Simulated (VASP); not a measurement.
# Mg (Im-3m) in VASP: settings compared, part 2 of 2

VASP 6.6.1. Earlier steps stand in the parts before.

## Step 3: Electric field gradients, PBEsol

Contents of INCAR:

```
SYSTEM = Mg
PREC     = Accurate       ! precision mode
ENCUT    = 520            ! plane-wave cutoff, eV
EDIFF    = 1E-8           ! SCF threshold, eV
ISMEAR   = -1             ! smearing method
SIGMA    = 0.05           ! smearing width, eV
LREAL    = .FALSE.        ! projectors in reciprocal space
LASPH    = .TRUE.         ! aspherical terms in the spheres
NELM     = 120            ! most SCF steps
ALGO     = Normal         ! electronic algorithm
ISIF     = 2              ! what is computed and relaxed
LWAVE    = .FALSE.        ! write WAVECAR
LCHARG   = .FALSE.        ! write CHGCAR
GGA      = PS             ! functional
LEFG     = .TRUE.       
NBANDS   = 7              ! bands
GGA_COMPAT= .FALSE.
```

Contents of KPOINTS:

```
Automatic mesh
0
G
  13 13 13
  0 0 0
```

Contents of POSCAR:

```
Mg
1.0
   -1.7918605652      1.7918605652      1.7918605652
    1.7918605652     -1.7918605652      1.7918605652
    1.7918605652      1.7918605652     -1.7918605652
Mg
1
Direct
    0.0000000000      0.0000000000      0.0000000000
```

Potentials or basis: VASP PAW PBE potentials, release 64 (Mg).

Command:

```bash
cat potpaw_PBE.64/Mg/POTCAR > POTCAR
mpirun -np 1 vasp_std > vasp.out
```

OUTCAR:

```text
SYSTEM = Mg
   PREC = Accurate
   ENCUT = 520
   EDIFF = 1E-8
   ISMEAR = -1
   LREAL = .FALSE.
   LASPH = .TRUE.
   NELM = 120
   ISIF = 2
   GGA = PS

 ion  position               nearest neighbor table
   1  0.000  0.000  0.000-

  LATTYP: Found a body centered cubic cell.
 ALAT       =     3.5837211304

  Lattice vectors:

 A1 = (  -1.7918605652,   1.7918605652,   1.7918605652)
 A2 = (   1.7918605652,  -1.7918605652,   1.7918605652)
 A3 = (   1.7918605652,   1.7918605652,  -1.7918605652)

Analysis of symmetry for initial positions (statically):
=====================================================================
 Subroutine PRICEL returns:
 Original cell was already a primitive cell.

 Routine SETGRP: Setting up the symmetry group for a
 body centered cubic supercell.

 Subroutine GETGRP returns: Found 48 space group operations
 (whereof 48 operations were pure point group operations)
 out of a pool of 48 trial point group operations.

The static configuration has the point symmetry O_h .

Analysis of symmetry for dynamics (positions and initial velocities):
=====================================================================
 Subroutine PRICEL returns:
 Original cell was already a primitive cell.

 Routine SETGRP: Setting up the symmetry group for a
 body centered cubic supercell.

 Subroutine GETGRP returns: Found 48 space group operations
 (whereof 48 operations were pure point group operations)
 out of a pool of 48 trial point group operations.

The dynamic configuration has the point symmetry O_h .

 Subroutine INISYM returns: Found 48 space group operations
 (whereof 48 operations are pure point group operations),
 and found     1 'primitive' translations

----------------------------------------------------------------------------------------

                                     Primitive cell

  volume of cell :      23.0130

  direct lattice vectors                    reciprocal lattice vectors
    -1.791860565  1.791860565  1.791860565     0.000000000  0.279039569  0.279039569
     1.791860565 -1.791860565  1.791860565     0.279039569  0.000000000  0.279039569
     1.791860565  1.791860565 -1.791860565     0.279039569  0.279039569  0.000000000

  length of vectors
     3.103593539  3.103593539  3.103593539     0.394621543  0.394621543  0.394621543

  position of ions in fractional coordinates (direct lattice)
     0.000000000  0.000000000  0.000000000

  ion indices of the primitive-cell ions
   primitive index   ion index
                 1           1

----------------------------------------------------------------------------------------

 KPOINTS: Automatic mesh

Automatic generation of k-mesh.
 Grid dimensions read from file:
 generate k-points for:   13   13   13

 Generating k-lattice:

  Cartesian coordinates                     Fractional coordinates (reciprocal lattice)
     0.000000000  0.021464582  0.021464582     0.076923077  0.000000000  0.000000000
     0.021464582  0.000000000  0.021464582     0.000000000  0.076923077  0.000000000
[... 61 lines left out ...]
   NSW    =      0    number of steps for IOM
   IBRION =     -1    ionic relax: 0-MD 1-quasi-New 2-CG
   NFREE  =      0    steps in history (QN), initial steepest desc. (CG)
   ISIF   =      2    stress and relaxation
   ISYM   =      2    0-nonsym 1-usesym 2-fastsym
   POTIM  = 0.5000    time-step for ionic-motion
   TEBEG  =    0.0;   TEEND  =   0.0 temperature during run
   PSTRESS=    0.0 pullay stress
   NELECT =       2.0000    total number of electrons
   NUPDOWN=      -1.0000    fix difference up-down
   EMIN   =  10.00;   EMAX   =-10.00  energy-range for DOS
   EFERMI =   0.00;   METHOD = LEGACY
   ISMEAR =    -1;   SIGMA  =   0.05  broadening in eV -4-tet -1-fermi 0-gaus
   EFERMI_NEDOS =   21; number of points for ismear=-14 and -15
   IALGO  =     38    algorithm
   IMIX   =      4    mixing-type and parameters
     AMIX     =   0.40;   BMIX     =  1.00
     AMIX_MAG =   1.60;   BMIX_MAG =  1.00
  volume/ion in A,a.u.               =      23.01       155.30
  Fermi-wavevector in a.u.,A,eV,Ry     =   0.725149  1.370333  7.154503  0.525841
  Thomas-Fermi vector in A             =   1.815798
   LORBIT       =      0    0 simple, 1 ext, 2 COOP (PROOUT), +10 PAW based schemes
   GGA     = PS    functional components
   LHFCALC =     F    Hartree Fock is set to
   AEXX    =    0.0000 exact exchange contribution
   IVDW    =     0    specifies the selected vdW correction
   LEPSILON=     F    determine dielectric tensor
   LRPA    =     F    only Hartree local field effects (RPA)
 non-spin polarized calculation
  energy-cutoff  :      520.00
  volume of cell :       23.01
 maximum number of plane-waves:       632
   NGX = 11   NGY = 11   NGZ = 11

 number of electron       2.0000000 magnetization

 Free energy of the ion-electron system (eV)
  ---------------------------------------------------
  ext. energy  EPLUGINS =         0.00000000
  ---------------------------------------------------
  free energy    TOTEN  =        -1.69161534 eV

  energy without entropy =       -1.68648711  energy(sigma->0) =       -1.68905122

 E-fermi :   2.6253     XC(G=0):  -8.5288

 val. band max:        2.6010464749   @ k =  -0.4615   0.4615   0.3077
 cond. band min:       2.7223126280   @ k =   0.3846   0.1538   0.0000
 fundamental gap:      0.1212661531
 Fermi energy:         2.6253423441

 k-point     1 :       0.0000    0.0000    0.0000
  band No.  band energies     occupation
      1      -4.3354      2.00000
      2      15.5764      0.00000
      3      15.5764      0.00000
      4      15.5764      0.00000
      5      17.5976      0.00000
      6      17.5976      0.00000
      7      17.6629      0.00000
[... 221 lines left out ...]
 k-point    24 :       0.2308    0.0769    0.0769
  band No.  band energies     occupation
      1      -1.8637      2.00000
      2       6.6578      0.00000
      3       9.6012      0.00000
      4      10.6105      0.00000
      5      16.4286      0.00000
      6      17.0120      0.00000
      7      19.9525      0.00000

 [... further k-points ...]
[... 5 lines left out ...]
  --------------------------------------------------------------------------------------
  -------------------------------------------------------------------------------------
  Total       -0.1055688     -0.1055688     -0.1055688     -0.0000000     -0.0000000     -0.0000000
  in kB       -7.3497676     -7.3497676     -7.3497676     -0.0000000     -0.0000000     -0.0000000
  external PRESSURE =      -7.3497676 kB  Pullay stress =       0.0000000 kB

 VOLUME and BASIS-vectors are now :
 -----------------------------------------------------------------------------
  energy-cutoff  :      520.00
  volume of cell :       23.01
      direct lattice vectors                 reciprocal lattice vectors
    -1.791860565  1.791860565  1.791860565     0.000000000  0.279039569  0.279039569
     1.791860565 -1.791860565  1.791860565     0.279039569  0.000000000  0.279039569
     1.791860565  1.791860565 -1.791860565     0.279039569  0.279039569  0.000000000

 POSITION                                       TOTAL-FORCE (eV/Angst)
 -----------------------------------------------------------------------------------
      0.00000      0.00000      0.00000        -0.000000     -0.000000     -0.000000
 -----------------------------------------------------------------------------------
    total drift:                                0.000000     -0.000000     -0.000000

  FREE ENERGIE OF THE ION-ELECTRON SYSTEM (eV)
  ---------------------------------------------------
  free  energy   TOTEN  =        -1.6916153376 eV

  energy  without entropy=       -1.6864871120  energy(sigma->0) =       -1.68905122

 Electric field gradients (V/A^2)
---------------------------------------------------------------------
 ion       V_xx      V_yy      V_zz      V_xy      V_xz      V_yz
---------------------------------------------------------------------
   1      -0.000     0.000     0.000    -0.000    -0.000    -0.000
---------------------------------------------------------------------

 Electric field gradients after diagonalization (V/A^2)
 (convention: |V_zz| > |V_xx| > |V_yy|)
----------------------------------------------------------------------
 ion       V_xx      V_yy      V_zz     asymmetry (V_yy - V_xx)/ V_zz
----------------------------------------------------------------------
   1       0.000     0.000    -0.000       0.000
----------------------------------------------------------------------

           NMR quadrupolar parameters

 Cq : quadrupolar parameter    Cq=e*Q*V_zz/h
 eta: asymmetry parameters     (V_yy - V_xx)/ V_zz
 Q  : nuclear electric quadrupole moment in mb (millibarn)
----------------------------------------------------------------------
 ion       Cq(MHz)       eta       Q (mb)
----------------------------------------------------------------------
   1      -0.000       0.000       1.000
----------------------------------------------------------------------
```

It took 18 s on 1 thread of Intel Xeon 8259CL, shared host; peak memory 0.14 GiB.

What came out:

| Quantity | Value |
| --- | --- |
| Free energy | -1.6916 eV |
| Pressure | -0.7 GPa |
| Band gap on the k mesh | zero (band 1 reaches 5.10 eV, above the bottom of band 2 at 1.79 eV) |

Levels at points of the mesh, in eV from the Fermi level:
```csv
k point,band 1,band 2,band 3,band 4
"(0.00, 0.00, 0.00)",-6.96,12.95,12.95,12.95
```

Caveat: without QUAD_EFG the Cq values of the log hold for a quadrupole moment of 1 mb, not for the nuclei; the PAW data sets were made with another functional, which shifts forces and pressure a little.
